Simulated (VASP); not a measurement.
# Ti (Im-3m) in VASP: notebook

Aim: see how the results for Ti move with the level of theory and the settings. Levels: HSE06, PBE0. Tasks: single point.

Everything below comes from runs of VASP 6.6.1. Logs are shortened: lines on timing, memory, paths and dates and some standing lists are left out, and cuts for length are marked.

### 1 The cell of the first run

Symmetry: Im-3m, No. 229, cubic system. The conventional cell has a = 3.282 Å, b = 3.282 Å, c = 3.282 Å, α = 90.00°, β = 90.00°, γ = 90.00°. Ti (site symmetry m-3m) has 14 Ti at 2.84 to 3.28 Å within 3.7 Å.

This isn't the form of Ti at room conditions, which is hcp.

### 2 Single point, HSE06

POSCAR

```
Ti
1.0
   -1.6410000000      1.6410000000      1.6410000000
    1.6410000000     -1.6410000000      1.6410000000
    1.6410000000      1.6410000000     -1.6410000000
Ti
1
Direct
    0.0000000000      0.0000000000      0.0000000000
```

INCAR.step1

```
SYSTEM = Ti
PREC     = Accurate       ! precision mode
ENCUT    = 520            ! plane-wave cutoff, eV
EDIFF    = 1E-5           ! SCF threshold, eV
ISMEAR   = -1             ! smearing method
SIGMA    = 0.05           ! smearing width, eV
LREAL    = .FALSE.        ! projectors in reciprocal space
LASPH    = .TRUE.         ! aspherical terms in the spheres
NELM     = 100            ! most SCF steps
ALGO     = Normal         ! electronic algorithm
ISIF     = 2              ! what is computed and relaxed
LWAVE    = .TRUE.         ! write WAVECAR
LCHARG   = .FALSE.        ! write CHGCAR
NBANDS   = 12             ! bands
GGA      = PE             ! functional
```

INCAR.step2

```
SYSTEM = Ti
PREC     = Accurate       ! precision mode
ENCUT    = 520            ! plane-wave cutoff, eV
EDIFF    = 1E-6           ! SCF threshold, eV
ISMEAR   = -1             ! smearing method
SIGMA    = 0.05           ! smearing width, eV
LREAL    = .FALSE.        ! projectors in reciprocal space
LASPH    = .TRUE.         ! aspherical terms in the spheres
NELM     = 100            ! most SCF steps
ALGO     = Normal         ! electronic algorithm
ISIF     = 2              ! what is computed and relaxed
LWAVE    = .FALSE.        ! write WAVECAR
LCHARG   = .FALSE.        ! write CHGCAR
GGA      = PE             ! functional
LHFCALC  = .TRUE.         ! exact exchange
HFSCREEN = 0.2079         ! screening, 1/A
PRECFOCK = Normal       
NBANDS   = 12             ! bands
ISTART   = 1
```

KPOINTS

```
Automatic mesh
0
G
  8 8 8
  0 0 0
```

Potentials or basis: VASP PAW PBE potentials, release 64 (Ti_sv).

Started as:

```sh
$ cat potpaw_PBE.64/Ti_sv/POTCAR > POTCAR
$ cp INCAR.step1 INCAR
$ mpirun -np 1 vasp_std > vasp.out
$ cp INCAR.step2 INCAR
$ mpirun -np 1 vasp_std > vasp.out
```

OUTCAR:

```text
SYSTEM = Ti
   PREC = Accurate
   ENCUT = 520
   EDIFF = 1E-6
   ISMEAR = -1
   LREAL = .FALSE.
   LASPH = .TRUE.
   NELM = 100
   ISIF = 2
   GGA = PE
   LHFCALC = .TRUE.
   HFSCREEN = 0.2079
   PRECFOCK = Normal
   ISTART = 1

 ion  position               nearest neighbor table
   1  0.000  0.000  0.000-

  LATTYP: Found a body centered cubic cell.
 ALAT       =     3.2820000000

  Lattice vectors:

 A1 = (  -1.6410000000,   1.6410000000,   1.6410000000)
 A2 = (   1.6410000000,  -1.6410000000,   1.6410000000)
 A3 = (   1.6410000000,   1.6410000000,  -1.6410000000)

Analysis of symmetry for initial positions (statically):
=====================================================================
 Subroutine PRICEL returns:
 Original cell was already a primitive cell.

 Routine SETGRP: Setting up the symmetry group for a
 body centered cubic supercell.

 Subroutine GETGRP returns: Found 48 space group operations
 (whereof 48 operations were pure point group operations)
 out of a pool of 48 trial point group operations.

The static configuration has the point symmetry O_h .

Analysis of symmetry for dynamics (positions and initial velocities):
=====================================================================
 Subroutine PRICEL returns:
 Original cell was already a primitive cell.

 Routine SETGRP: Setting up the symmetry group for a
 body centered cubic supercell.

 Subroutine GETGRP returns: Found 48 space group operations
 (whereof 48 operations were pure point group operations)
 out of a pool of 48 trial point group operations.

The dynamic configuration has the point symmetry O_h .

 Subroutine INISYM returns: Found 48 space group operations
 (whereof 48 operations are pure point group operations),
 and found     1 'primitive' translations

----------------------------------------------------------------------------------------

                                     Primitive cell

  volume of cell :      17.6761

  direct lattice vectors                    reciprocal lattice vectors
    -1.641000000  1.641000000  1.641000000     0.000000000  0.304692261  0.304692261
     1.641000000 -1.641000000  1.641000000     0.304692261  0.000000000  0.304692261
     1.641000000  1.641000000 -1.641000000     0.304692261  0.304692261  0.000000000

  length of vectors
     2.842295375  2.842295375  2.842295375     0.430899928  0.430899928  0.430899928

[... 93 lines left out ...]
   ISMEAR =    -1;   SIGMA  =   0.05  broadening in eV -4-tet -1-fermi 0-gaus
   EFERMI_NEDOS =   21; number of points for ismear=-14 and -15
   IALGO  =     38    algorithm
   IMIX   =      1    mixing-type and parameters
     AMIX     =   0.40;   BMIX     =  1.00
     AMIX_MAG =   1.60;   BMIX_MAG =  1.00
  volume/ion in A,a.u.               =      17.68       119.28
  Fermi-wavevector in a.u.,A,eV,Ry     =   1.438821  2.718977 28.166848  2.070205
  Thomas-Fermi vector in A             =   2.557745
   LORBIT       =      0    0 simple, 1 ext, 2 COOP (PROOUT), +10 PAW based schemes
   GGA     = PE    functional components
   LHFCALC =     T    Hartree Fock is set to
   PRECFOCK=normal    Normal, Fast or Accurate (Low or Medium for compatibility)
   ENCUT4O =  -1.0   cutoff for four orbital integrals eV
   NKREDX  =     1    reduce k-point grid by
   NKREDY  =     1    reduce k-point grid by
   NKREDZ  =     1    reduce k-point grid by
   AEXX    =    0.2500 exact exchange contribution
   HFSCREEN=    0.2079 screening length (either q_TF or 0.3 A-1)
   HFSCREENC=   0.2079 screening length for correlation (either q_TF or 0.3 A-1)
   ENCUTFOCK=  -1.0 apply spherical cutoff to Coloumb kernel
   IVDW    =     0    specifies the selected vdW correction
   LEPSILON=     F    determine dielectric tensor
   LRPA    =     F    only Hartree local field effects (RPA)
 non-spin polarized calculation
  energy-cutoff  :      520.00
  volume of cell :       17.68
 maximum number of plane-waves:       490
 NGX is ok and might be reduce to    24

 number of electron      12.0000001 magnetization

 Free energy of the ion-electron system (eV)
  ---------------------------------------------------
  ext. energy  EPLUGINS =         0.00000000
  ---------------------------------------------------
  free energy    TOTEN  =        -9.23516618 eV

  energy without entropy =       -9.21683774  energy(sigma->0) =       -9.22600196

 E-fermi :   7.9633     XC(G=0):  -9.4058

 val. band max:        7.9489948149   @ k =   0.2500   0.1250  -0.0000
 cond. band min:       8.0072378070   @ k =   0.1250   0.1250   0.1250
 fundamental gap:      0.0582429921
 Fermi energy:         7.9632716676

 k-point     1 :       0.0000    0.0000    0.0000
  band No.  band energies     occupation
      1     -53.6488      2.00000
      2     -27.8404      2.00000
      3     -27.8404      2.00000
      4     -27.8403      2.00000
      5       0.7704      2.00000
      6       9.5371      0.00000
      7       9.5371      0.00000
      8       9.5371      0.00000
      9      11.3499      0.00000
     10      11.3499      0.00000
     11      26.1214      0.00000
     12      26.1214      0.00000
[... 331 lines left out ...]
 k-point    24 :      -0.3750    0.3750    0.2500
  band No.  band energies     occupation
      1     -53.4901      2.00000
      2     -28.3420      2.00000
      3     -28.1362      2.00000
      4     -28.0797      2.00000
      5       5.5873      2.00000
      6       6.8956      2.00000
      7       9.6705      0.00000
      8      10.1966      0.00000
      9      12.0400      0.00000
     10      12.9091      0.00000
     11      19.8094      0.00000
     12      21.6544      0.00000

 [... further k-points ...]

------------------------ aborting loop because EDIFF is reached ----------------------------------------

  FORCE on cell =-STRESS in cart. coord.  units (eV):
  Direction    XX          YY          ZZ          XY          YZ          ZX
  --------------------------------------------------------------------------------------
  -------------------------------------------------------------------------------------
  Total       -0.3950934     -0.3950934     -0.3950934      0.0000000      0.0000000      0.0000000
  in kB      -35.8116763    -35.8116763    -35.8116763      0.0000000      0.0000000      0.0000000
  external PRESSURE =     -35.8116763 kB  Pullay stress =       0.0000000 kB

 VOLUME and BASIS-vectors are now :
 -----------------------------------------------------------------------------
  energy-cutoff  :      520.00
  volume of cell :       17.68
      direct lattice vectors                 reciprocal lattice vectors
    -1.641000000  1.641000000  1.641000000     0.000000000  0.304692261  0.304692261
     1.641000000 -1.641000000  1.641000000     0.304692261  0.000000000  0.304692261
     1.641000000  1.641000000 -1.641000000     0.304692261  0.304692261  0.000000000

 POSITION                                       TOTAL-FORCE (eV/Angst)
 -----------------------------------------------------------------------------------
      0.00000      0.00000      0.00000         0.000000      0.000000     -0.000000
 -----------------------------------------------------------------------------------
    total drift:                               -0.000000     -0.000000     -0.000000

  FREE ENERGIE OF THE ION-ELECTRON SYSTEM (eV)
  ---------------------------------------------------
  free  energy   TOTEN  =        -9.2351661809 eV

  energy  without entropy=       -9.2168377421  energy(sigma->0) =       -9.22600196
```

Run time: 32 min. Hardware: 1 thread of AMD EPYC 9R14 (Zen 4), shared host; peak memory 0.22 GiB.

What came out:

```
Free energy            : -9.2352 eV
Pressure               : -3.6 GPa
Band gap on the k mesh : zero (bands 6 and 7 overlap by 2.50 eV)
```

Levels at points of the mesh, in eV from the Fermi level:
```
           k point  band 2  band 3  band 4  band 5  band 6  band 7  band 8  band 9  band 10  band 11
(0.00, 0.00, 0.00)  -35.80  -35.80  -35.80   -7.19    1.57    1.57    1.57    3.39     3.39    18.16
(0.50, 0.00, 0.00)  -36.49  -36.01  -35.81   -3.00   -0.28    0.76    3.35    3.66     5.00     9.45
(0.50, 0.50, 0.50)  -36.25  -36.25  -36.25   -2.65   -2.65    4.65    4.65    4.65     8.75     8.75
```

Caveat: the cell stands under tension; the PAW data sets were made with another functional, which shifts forces and pressure a little.

### 3 Single point, PBE0

This run uses another cell than the first one, of 18.74 Å³/atom.

POSCAR

```
Ti
1.0
   -1.6731846416      1.6731846416      1.6731846416
    1.6731846416     -1.6731846416      1.6731846416
    1.6731846416      1.6731846416     -1.6731846416
Ti
1
Direct
    0.0000000000      0.0000000000      0.0000000000
```

INCAR.step1

```
SYSTEM = Ti
ALGO = Normal
EDIFF = 1E-5
ENCUT = 520
GGA = PE
ISIF = 2
ISMEAR = -1
LASPH = .True.
LCHARG = .False.
LREAL = .False.
LWAVE = .True.
NBANDS = 12
NELM = 60
PREC = Accurate
SIGMA = 0.05
```

INCAR.step2

```
SYSTEM = Ti
AEXX = 0.25
ALGO = Normal
EDIFF = 1E-7
ENCUT = 520
GGA = PE
ISIF = 2
ISMEAR = -1
ISTART = 1
LASPH = .True.
LCHARG = .False.
LHFCALC = .True.
LREAL = .False.
LWAVE = .False.
NBANDS = 12
NELM = 60
PREC = Accurate
PRECFOCK = Normal
SIGMA = 0.05
```

KPOINTS

```
k-points
0
Gamma
  8 8 8
  0 0 0
```

Potentials or basis: VASP PAW PBE potentials, release 64 (Ti_sv).

Started as:

```sh
$ cat potpaw_PBE.64/Ti_sv/POTCAR > POTCAR
$ cp INCAR.step1 INCAR
$ mpirun -np 1 vasp_std > vasp.out
$ cp INCAR.step2 INCAR
$ mpirun -np 1 vasp_std > vasp.out
```

Wall time 74 min (1 thread of Intel Xeon 8259CL, shared host); peak memory 0.17 GiB.

Results (log left out):

```
Free energy            : -10.1778 eV
Pressure               : -10.0 GPa
Band gap on the k mesh : zero (bands 6 and 7 overlap by 3.20 eV)
```

Levels at points of the mesh, in eV from the Fermi level:
```
           k point  band 2  band 3  band 4  band 5  band 6  band 7  band 8  band 9  band 10  band 11
(0.00, 0.00, 0.00)  -36.47  -36.47  -36.47   -7.52    1.86    1.86    1.86    3.57     3.57    18.08
(0.50, 0.00, 0.00)  -37.04  -36.64  -36.47   -3.28   -0.57    0.80    3.51    3.78     5.01     9.15
(0.50, 0.50, 0.50)  -36.84  -36.84  -36.84   -2.89   -2.89    4.71    4.71    4.71     8.62     8.62
```

Caveat: the cell stands under tension; the PAW data sets were made with another functional, which shifts forces and pressure a little.

The gap in the log of VASP goes by the Fermi energy; the results here count the filled bands.